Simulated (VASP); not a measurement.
# HfTeS in VASP: single point with r2SCAN

Aim: the single point of HfTeS with r2SCAN.

All numbers are computed with VASP 6.6.1; they aren't measurements. Logs are shortened: lines on timing, memory, paths and dates and some standing lists are left out, and cuts for length are marked.

## 1. The cell of the first run

The cell holds a slab with vacuum, 3 atoms: a = 3.804 Å, b = 3.804 Å, c = 30.891 Å, α = 90.00°, β = 90.00°, γ = 120.00°.

## 2. Single point, r2SCAN (strain -0.5%)

File POSCAR:

```
HfTeS
1.0
    3.8041076901      0.0000000000      0.0000000000
   -1.9020538450      3.2944538983      0.0000000000
    0.0000000000      0.0000000000     30.8910945856
Hf S Te
1 1 1
Direct
    0.0000000000      0.0000000000      0.2976947768
    0.3333333333      0.6666666667      0.3393010674
    0.6666666667      0.3333333333      0.2370424624
```

File INCAR.step1:

```
PREC = Accurate ; ENCUT = 520
ISMEAR = -1 ; SIGMA = 0.02
LREAL = False ; LASPH = True
NELM = 60 ; LDIPOL = True
IDIPOL = 3 ; DIPOL = 0.5 0.5 0.291
NBANDS = 18 ; GGA = PE
ALGO = Normal ; EDIFF = 1E-4
LWAVE = True ; LCHARG = False
```

File INCAR.step2:

```
PREC = Accurate ; ENCUT = 520
EDIFF = 1E-7 ; ISMEAR = -1
SIGMA = 0.02 ; LREAL = False
LASPH = True ; NELM = 60
ALGO = Normal ; ISIF = 2
LWAVE = False ; LCHARG = False
LDIPOL = True ; IDIPOL = 3
DIPOL = 0.5 0.5 0.291 ; METAGGA = R2SCAN
LMIXTAU = True ; NBANDS = 18
ISTART = 1
```

File KPOINTS:

```
Automatic mesh
0
Gamma
  12 12 1
```

Potentials or basis: VASP PAW PBE potentials, release 64 (Hf_pv, S, Te).

The run is started by

```bash
cat potpaw_PBE.64/Hf_pv/POTCAR potpaw_PBE.64/S/POTCAR potpaw_PBE.64/Te/POTCAR > POTCAR
cp INCAR.step1 INCAR
mpirun -np 1 vasp_std > vasp.out
cp INCAR.step2 INCAR
mpirun -np 1 vasp_std > vasp.out
```

OUTCAR:

```text
PREC = Accurate
   ENCUT = 520
   EDIFF = 1E-7
   ISMEAR = -1
   LREAL = False
   LASPH = True
   NELM = 60
   ISIF = 2
   METAGGA = R2SCAN
   ISTART = 1

 ion  position               nearest neighbor table
   1  0.000  0.000  0.298-   2 2.54   2 2.54   2 2.54   3 2.89   3 2.89   3 2.89
   2  0.333  0.667  0.339-   1 2.54   1 2.54   1 2.54
   3  0.667  0.333  0.237-   1 2.89   1 2.89   1 2.89

  LATTYP: Found a hexagonal cell.
 ALAT       =     3.8041076901
 C/A-ratio  =     8.1204574376

  Lattice vectors:

 A1 = (   3.8041076901,   0.0000000000,   0.0000000000)
 A2 = (  -1.9020538450,   3.2944538983,   0.0000000000)
 A3 = (   0.0000000000,   0.0000000000,  30.8910945856)

Analysis of symmetry for initial positions (statically):
=====================================================================
 Subroutine PRICEL returns:
 Original cell was already a primitive cell.

 Routine SETGRP: Setting up the symmetry group for a
 hexagonal supercell.

 Subroutine GETGRP returns: Found  6 space group operations
 (whereof  6 operations were pure point group operations)
 out of a pool of 24 trial point group operations.

The static configuration has the point symmetry C_3v.

Analysis of symmetry for dynamics (positions and initial velocities):
=====================================================================
 Subroutine PRICEL returns:
 Original cell was already a primitive cell.

 Routine SETGRP: Setting up the symmetry group for a
 hexagonal supercell.

 Subroutine GETGRP returns: Found  6 space group operations
 (whereof  6 operations were pure point group operations)
 out of a pool of 24 trial point group operations.

The dynamic configuration has the point symmetry C_3v.

 Subroutine INISYM returns: Found  6 space group operations
 (whereof  6 operations are pure point group operations),
 and found     1 'primitive' translations

----------------------------------------------------------------------------------------

                                     Primitive cell

  volume of cell :     387.1413

  direct lattice vectors                    reciprocal lattice vectors
     3.804107690  0.000000000  0.000000000     0.262873736  0.151770222  0.000000000
    -1.902053845  3.294453898  0.000000000     0.000000000  0.303540444  0.000000000
     0.000000000  0.000000000 30.891094586     0.000000000  0.000000000  0.032371789

  length of vectors
     3.804107690  3.804107690 30.891094586     0.303540444  0.303540444  0.032371789

  position of ions in fractional coordinates (direct lattice)
     0.000000000  0.000000000  0.297694777
     0.333333333  0.666666667  0.339301067
     0.666666667  0.333333333  0.237042462

  ion indices of the primitive-cell ions
   primitive index   ion index
                 1           1
                 2           2
                 3           3

----------------------------------------------------------------------------------------

 KPOINTS: Automatic mesh

Automatic generation of k-mesh.
 Grid dimensions read from file:
 generate k-points for:   12   12    1

 Generating k-lattice:

  Cartesian coordinates                     Fractional coordinates (reciprocal lattice)
     0.021906145  0.012647519  0.000000000     0.083333333  0.000000000  0.000000000
     0.000000000  0.025295037  0.000000000     0.000000000  0.083333333  0.000000000
     0.000000000  0.000000000  0.032371789     0.000000000  0.000000000  1.000000000

  Length of vectors
     0.025295037  0.025295037  0.032371789

  Shift w.r.t. Gamma in fractional coordinates (k-lattice)
     0.000000000  0.000000000  0.000000000

 Subroutine IBZKPT returns following result:
 ===========================================

 Found     19 irreducible k-points:

 Following reciprocal coordinates:
            Coordinates               Weight
  0.000000  0.000000  0.000000      1.000000
  0.083333  0.000000  0.000000      6.000000
  0.166667  0.000000  0.000000      6.000000
  0.250000  0.000000  0.000000      6.000000
  0.333333  0.000000  0.000000      6.000000
  0.416667  0.000000  0.000000      6.000000
[... 11 lines left out ...]
  0.333333  0.250000  0.000000     12.000000
  0.333333  0.333333  0.000000      2.000000
   k-points           NKPTS =     19   k-points in BZ     NKDIM =     19   number of bands    NBANDS=     18
   number of dos      NEDOS =    301   number of ions     NIONS =      3
   total plane-waves  NPLWV = 188160
   dimension x,y,z NGX =    28 NGY =   28 NGZ =  240
   dimension x,y,z NGXF=    56 NGYF=   56 NGZF=  480
   ions per type =               1   1   1
   NGX,Y,Z   is equivalent  to a cutoff of  12.24, 12.24, 12.92 a.u.
   NGXF,Y,Z  is equivalent  to a cutoff of  24.47, 24.47, 25.83 a.u.
 SYSTEM =  unknown system
   PREC   = accura    normal or accurate (medium, high low for compatibility)
   ISTART =      1    job   : 0-new  1-cont  2-samecut
   ICHARG =      0    charge: 1-file 2-atom 10-const
   ISPIN  =      1    spin polarized calculation?
   LNONCOLLINEAR =      F non collinear calculations
   LSORBIT =      F    spin-orbit coupling
   LASPH  =      T    aspherical Exc in radial PAW
   ENCUT  =  520.0 eV  38.22 Ry    6.18 a.u.   7.07  7.07 57.44*2*pi/ulx,y,z
   NELM   =     60;   NELMIN=  2; NELMDL=  0     # of ELM steps
   EDIFF  = 0.1E-06   stopping-criterion for ELM
   LREAL  =      F    real-space projection
   EDIFFG = 0.1E-05   stopping-criterion for IOM
   NSW    =      0    number of steps for IOM
   IBRION =     -1    ionic relax: 0-MD 1-quasi-New 2-CG
   NFREE  =      0    steps in history (QN), initial steepest desc. (CG)
   ISIF   =      2    stress and relaxation
   ISYM   =      2    0-nonsym 1-usesym 2-fastsym
   POTIM  = 0.5000    time-step for ionic-motion
   TEBEG  =    0.0;   TEEND  =   0.0 temperature during run
   PSTRESS=    0.0 pullay stress
   NELECT =      22.0000    total number of electrons
   NUPDOWN=      -1.0000    fix difference up-down
   EMIN   =  10.00;   EMAX   =-10.00  energy-range for DOS
   EFERMI =   0.00;   METHOD = LEGACY
   ISMEAR =    -1;   SIGMA  =   0.02  broadening in eV -4-tet -1-fermi 0-gaus
   EFERMI_NEDOS =   21; number of points for ismear=-14 and -15
   IALGO  =     38    algorithm
   IMIX   =      4    mixing-type and parameters
     AMIX     =   0.40;   BMIX     =  1.00
     AMIX_MAG =   1.60;   BMIX_MAG =  1.00
  volume/ion in A,a.u.               =     129.05       870.85
  Fermi-wavevector in a.u.,A,eV,Ry     =   0.629399  1.189391  5.389850  0.396143
  Thomas-Fermi vector in A             =   1.691675
   LORBIT       =      0    0 simple, 1 ext, 2 COOP (PROOUT), +10 PAW based schemes
   METAGGA = R2SCAN    functional components
   LHFCALC =     F    Hartree Fock is set to
   AEXX    =    0.0000 exact exchange contribution
   IVDW    =     0    specifies the selected vdW correction
   LEPSILON=     F    determine dielectric tensor
   LRPA    =     F    only Hartree local field effects (RPA)
 non-spin polarized calculation
  energy-cutoff  :      520.00
  volume of cell :      387.14
 maximum number of plane-waves:     10515
   NGX = 15   NGY = 15   NGZ =115

 dipolmoment           0.000000      0.000000      0.004713 electrons x Angstroem

 number of electron      22.0000000 magnetization

 dipolmoment           0.000000      0.000000     -0.001502 electrons x Angstroem

 Free energy of the ion-electron system (eV)
  ---------------------------------------------------
  ext. energy  EPLUGINS =         0.00000000
  ---------------------------------------------------
  free energy    TOTEN  =       -82.68145799 eV

  energy without entropy =      -82.68141011  energy(sigma->0) =      -82.68143405

 E-fermi :  -2.7009     XC(G=0):  -2.2606

 val. band max:       -2.8016764469   @ k =   0.0000   0.0000   0.0000
 cond. band min:      -2.5829999221   @ k =   0.5000   0.0000   0.0000
 fundamental gap:      0.2186765248
 Fermi energy:        -2.7008600193

 k-point     1 :       0.0000    0.0000    0.0000
  band No.  band energies     occupation
      1     -35.9524      2.00000
      2     -35.9146      2.00000
      3     -35.9146      2.00000
      4     -17.2775      2.00000
      5     -14.8512      2.00000
      6      -8.0888      2.00000
[... 10 lines left out ...]
     17       1.7165      0.00000
     18       2.0075      0.00000

 k-point     2 :       0.0833    0.0000    0.0000
  band No.  band energies     occupation
      1     -35.9508      2.00000
      2     -35.9225      2.00000
      3     -35.9164      2.00000
      4     -17.2268      2.00000
      5     -14.8097      2.00000
      6      -8.0132      2.00000
[... 10 lines left out ...]
     17       1.6253      0.00000
     18       2.1223      0.00000

 k-point     3 :       0.1667    0.0000    0.0000
  band No.  band energies     occupation
      1     -35.9486      2.00000
      2     -35.9423      2.00000
      3     -35.9213      2.00000
      4     -17.0900      2.00000
      5     -14.6837      2.00000
      6      -7.8290      2.00000
[... 10 lines left out ...]
     17       2.0339      0.00000
     18       2.4371      0.00000

 k-point     4 :       0.2500    0.0000    0.0000
  band No.  band energies     occupation
      1     -35.9747      2.00000
      2     -35.9398      2.00000
      3     -35.9281      2.00000
      4     -16.9091      2.00000
      5     -14.4725      2.00000
      6      -7.8638      2.00000
[... 270 lines left out ...]
      4     -16.5770      2.00000
      5     -13.8538      2.00000
      6      -8.1476      2.00000
[... 10 lines left out ...]
     17       3.1530      0.00000
     18       3.9033      0.00000

 k-point    18 :       0.3333    0.2500    0.0000
  band No.  band energies     occupation
      1     -36.0121      2.00000
      2     -35.9761      2.00000
      3     -35.9258      2.00000
      4     -16.5216      2.00000
      5     -13.6985      2.00000
      6      -8.2048      2.00000
[... 10 lines left out ...]
     17       2.9098      0.00000
     18       4.1926      0.00000

 k-point    19 :       0.3333    0.3333    0.0000
  band No.  band energies     occupation
      1     -36.0023      2.00000
      2     -35.9908      2.00000
      3     -35.9250      2.00000
      4     -16.5012      2.00000
      5     -13.6426      2.00000
      6      -7.9298      2.00000
[... 10 lines left out ...]
     17       2.7590      0.00000
     18       4.3968      0.00000

------------------------ aborting loop because EDIFF is reached ----------------------------------------

 vacuum level on the upper side and lower side of the slab       (xc-potential included)        -0.002         0.020

  FORCE on cell =-STRESS in cart. coord.  units (eV):
  Direction    XX          YY          ZZ          XY          YZ          ZX
  --------------------------------------------------------------------------------------
  -------------------------------------------------------------------------------------
  Total        0.1140154      0.1140154     -0.1814375      0.0000000      0.0000000     -0.0000000
  in kB        0.4718506      0.4718506     -0.7508756      0.0000000      0.0000000     -0.0000000
  external PRESSURE =       0.0642752 kB  Pullay stress =       0.0000000 kB

 VOLUME and BASIS-vectors are now :
 -----------------------------------------------------------------------------
  energy-cutoff  :      520.00
  volume of cell :      387.14
      direct lattice vectors                 reciprocal lattice vectors
     3.804107690  0.000000000  0.000000000     0.262873736  0.151770222  0.000000000
    -1.902053845  3.294453898  0.000000000     0.000000000  0.303540444  0.000000000
     0.000000000  0.000000000 30.891094586     0.000000000  0.000000000  0.032371789

 POSITION                                       TOTAL-FORCE (eV/Angst)
 -----------------------------------------------------------------------------------
      0.00000      0.00000      9.19612         0.000000     -0.000000      0.019803
     -0.00000      2.19630     10.48138        -0.000000     -0.000000     -0.065179
      1.90205      1.09815      7.32250        -0.000000      0.000000      0.045376
 -----------------------------------------------------------------------------------
    total drift:                                0.000001     -0.000000      0.000620

  FREE ENERGIE OF THE ION-ELECTRON SYSTEM (eV)
  ---------------------------------------------------
  free  energy   TOTEN  =       -82.6814579949 eV

  energy  without entropy=      -82.6814101086  energy(sigma->0) =      -82.68143405

 vacuum level on the upper side and lower side of the slab         2.015         2.038
```

Run time: 20 min. Hardware: 1 thread of Intel Xeon Platinum 8259CL at 2.50GHz (Skylake/Cascade Lake), shared host; peak memory 0.59 GiB.

Results:

```yaml
Free_energy: -82.6815 eV
Largest_force: 0.065 eV/Å
Band_gap_on_the_k_mesh: 0.22 eV, indirect (least direct gap 0.87 eV)
```

Forces on the atoms (eV/Å):
```
Hf   0.000  0.000  0.020
S    0.000  0.000 -0.065
Te   0.000  0.000  0.045
```

Levels at points of the mesh, in eV from the valence-band top:
| k point | band 7 | band 8 | band 9 | band 10 | band 11 | band 12 | band 13 | band 14 | band 15 | band 16 |
| --- | --- | --- | --- | --- | --- | --- | --- | --- | --- | --- |
| (0.00, 0.00, 0.00) | -4.10 | -4.10 | -2.22 | 0.00 | 0.00 | 0.87 | 0.87 | 1.67 | 3.85 | 4.52 |
| (0.50, 0.00, 0.00) | -4.45 | -3.95 | -3.56 | -2.41 | -1.47 | 0.22 | 2.65 | 2.65 | 4.05 | 4.61 |

Caveat: the cell differs from its parent crystal (strain -0.5%); the PAW data sets were made with another functional, which shifts forces and pressure a little; spin-orbit coupling is left out, which moves the levels of the heavy elements.
